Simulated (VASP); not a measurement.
Write the native input for VASP 6.6.1 that does the following.

- Task: single point
- Functional: PBE
- Potentials or basis: VASP PAW PBE potentials, release 64 (W_sv, S)
- Cutoff: 520 eV
- k mesh: 13 × 13 × 13
- Occupations: fermi-dirac, width 0.08 eV
- Spin: no spin polarisation
- Dipole correction: no
- Further INCAR settings: ALGO = Normal; EDIFF = 1e-07; NBANDS = 20

The structure of WS2 lies in POSCAR:

```
WS2
1.0
    1.5474203766      0.8934035710      6.1633300000
   -1.5474203766      0.8934035710      6.1633300000
    0.0000000000     -1.7868071419      6.1633300000
W S
1 2
Direct
    0.0000000000      0.0000000000      0.0000000000
    0.7503000000      0.7503000000      0.7503000000
    0.5810000000      0.5810000000      0.5810000000
```

This cell differs from its parent crystal: equal xx and yy strain of -2 %.

The input as run:

INCAR

```
ALGO     = Normal         # electronic algorithm
EDIFF    = 1E-7           # SCF threshold, eV
ENCUT    = 520            # plane-wave cutoff, eV
GGA      = PE             # functional
ISIF     = 2              # what is computed and relaxed
ISMEAR   = -1             # smearing method
LASPH    = True           # aspherical terms in the spheres
LCHARG   = False          # write CHGCAR
LREAL    = False          # projectors in reciprocal space
LWAVE    = False          # write WAVECAR
NBANDS   = 20             # bands
NELM     = 80             # most SCF steps
PREC     = Accurate       # precision mode
SIGMA    = 0.08           # smearing width, eV
```

KPOINTS

```
k-points
0
Gamma
  13 13 13
```

Potentials or basis: VASP PAW PBE potentials, release 64 (W_sv, S).

The run is started by

```sh
$ cat potpaw_PBE.64/W_sv/POTCAR potpaw_PBE.64/S/POTCAR > POTCAR
$ mpirun -np 1 vasp_std > vasp.out
```

It gave:

* Pressure: 12.1 GPa
* Largest force: 1.038 eV/Å
* Band gap on the k mesh: 1.12 eV (least direct gap 2.36 eV)

Caveat: the cell differs from its parent crystal (equal xx and yy strain of -2 %); the cell stands under pressure; spin-orbit coupling is left out, which moves the levels of the heavy elements; forces of over 1 eV/Å act on the atoms, so gaps and moduli don't describe the material at rest.

Run time: 4.6 min on 1 thread of Intel(R) Xeon(R) 6975P-C (Granite Rapids), with other jobs on the host, peak memory 0.46 GiB.
